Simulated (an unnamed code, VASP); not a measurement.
## Two plane-wave programs on CuO

INCAR

```
  PREC = Accurate
  ENCUT = 820
  EDIFF = 1E-6
  ISMEAR = -1
  SIGMA = 0.05
  LREAL = F
  LASPH = T
  NELM = 120
  ALGO = Normal
  ISIF = 2
  LWAVE = F
  LCHARG = F
  GGA = RP
  NBANDS = 33
  GGA_COMPAT = F
```

Contents of KPOINTS:

```
Automatic mesh
0
Gamma
  8 8 6
```

The input POSCAR:

```
CuO
1.0
    3.3758013685      0.0000000000      0.0000000000
    0.0000000000      3.3758013685      0.0000000000
    0.0000000000      0.0000000000      4.2028806177
Cu O
2 2
Direct
    0.0000000000      0.5000000000      0.0000000000
    0.5000000000      0.0000000000      0.5000000000
    0.0000000000      0.0000000000      0.2500000000
    0.0000000000      0.0000000000      0.7500000000
```

The input input.yaml:

```yaml
crystal:
  lattice:
    - [3.3758013685, 0.0, 0.0]
    - [0.0, 3.3758013685, 0.0]
    - [0.0, 0.0, 4.2028806177]
  atoms:
    - { symbol: Cu, position: [0.0, 0.5, 0.0] }
    - { symbol: Cu, position: [0.5, 0.0, 0.5] }
    - { symbol: O, position: [0.0, 0.0, 0.25] }
    - { symbol: O, position: [0.0, 0.0, 0.75] }
hamiltonian:
  xc: rpbe
  pseudopotentials: { kind: paw }
kpoints:
  mp_grid: { grid: [8, 8, 6] }
scf:
  occupations: { method: fermi_dirac, width: 0.05 }
output:
  forces: true
  stress: true
  eigenvalues: true
```

Alike in both runs: task single point; functional RPBE; k mesh 8 × 8 × 6; occupations fermi-dirac, width 0.05 eV; no spin polarisation.

|  | VASP | unnamed code |
| --- | --- | --- |
| version | VASP 6.6.1 | unnamed code |
| potentials or method | VASP PAW PBE potentials, release 64 (Cu_sv_GW, O) | unnamed-code PAW |
| plane-wave cutoff (eV) | 820 | 420 |
| valence electrons in the cell | 50 | 50 |

The unnamed code gave:

```
gap on the k mesh at the Fermi level (eV)                     : none
pressure (GPa)                                                : 6.9
traceless stress, the component that is largest in VASP (GPa) : 26.98
```

Task: Estimate VASP's values.

Result: gap on the k mesh at the Fermi level (eV): none; pressure (GPa): 6.2; traceless stress, the component that is largest in VASP (GPa): 26.98.

VASP's potentials were made for PBE, not for RPBE. A gap of «none» marks a metal or a gap that the smearing closes.

Run times:

- unnamed code: 2.5 s of wall time on 2 threads of an Arm Neoverse V1, started by `dft run input.yaml --threads 2 --pin off --max-ram 5632MiB --backend cpu --events-out ev --progress --plain --runs-dir out`.

Each run was timed once on a shared host, so it is rough. A time includes anything else that the run computed. The unnamed code was a development build.
